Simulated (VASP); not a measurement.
SrTe, 2 atoms in the cell. It takes space group Pm-3m (No. 221, cubic). The conventional cell has a = 4.088 Å, b = 4.088 Å, c = 4.088 Å, α = 90.00°, β = 90.00°, γ = 90.00°. Te (site symmetry m-3m) has 8 Sr at 3.54 Å and 6 Te at 4.09 Å within 4.7 Å. Sr (site symmetry m-3m) has 8 Te at 3.54 Å and 6 Sr at 4.09 Å within 4.7 Å. 

* Program: VASP 6.6.1
* Task: single point
* Functional: PBE
* Potentials or basis: VASP PAW PBE potentials, release 64 (Te, Sr_sv)
* Cutoff: 500 eV
* k mesh: 7 × 7 × 7
* Occupations: fermi-dirac, width 0.05 eV
* Spin: no spin polarisation
* Dipole correction: no
* Further INCAR settings: ALGO = Normal; EDIFF = 1e-06; NBANDS = 15

Potentials or basis: VASP PAW PBE potentials, release 64 (Te, Sr_sv).

The run is started by

```sh
$ cat potpaw_PBE.64/Te/POTCAR potpaw_PBE.64/Sr_sv/POTCAR > POTCAR
$ mpirun -np 1 vasp_std > vasp.out
```

Hardware: 1 thread of Intel Xeon 8259CL, on a shared host.

Problem. How long does it take, and how much memory?

Solution. Wall time 34 s on 1 thread of Intel Xeon 8259CL, with other jobs on the host, peak memory 0.17 GiB. Counts: scf iterations 12, k points 20.
